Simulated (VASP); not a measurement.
TaC:

```
CELL_PARAMETERS angstrom
0.00000 2.19296 2.19296
2.19296 0.00000 2.19296
2.19296 2.19296 0.00000
ATOMIC_POSITIONS crystal
Ta 0.00000 0.00000 0.00000
C 0.50000 0.50000 0.50000
```

Base run:

| Item | Value |
| --- | --- |
| Program | VASP 6.6.1 |
| Functional | revPBE |
| Potentials or basis | VASP PAW PBE potentials, release 64 (Ta_pv, C) |
| Cutoff | 600 eV |
| k mesh | 10 × 10 × 10 |
| Occupations | fermi-dirac, width 0.05 eV |
| Spin | no spin polarisation |

Its results: band gap on the k mesh zero (an odd number of electrons rules out a gap without spin polarisation); pressure 26.3 GPa.

Question: The run is repeated on the same cell with these changes: functional from revPBE to LDA; potentials or basis from VASP PAW PBE potentials, release 64 (Ta_pv, C) to VASP PAW LDA potentials, release 64 (Ta_pv, C). What comes out?

Answer: Band gap on the k mesh zero (an odd number of electrons rules out a gap without spin polarisation); pressure 8.9 GPa.

Caveats: the cell stands under pressure; spin-orbit coupling is left out, which moves the levels of the heavy elements; the PAW data sets were made with another functional, which shifts forces and pressure a little (at least some runs).

Wall times with 2 atoms in the input: revPBE single point, 12 s on one MPI rank of Intel Xeon Platinum 8488C (Sapphire Rapids); LDA single point, 21 s on one MPI rank of Intel Xeon Platinum 8375C (Ice Lake). Launch command: `mpirun -np 1 vasp_std > vasp.out`. Each time covers all that its run computed. The hosts were shared with other jobs.
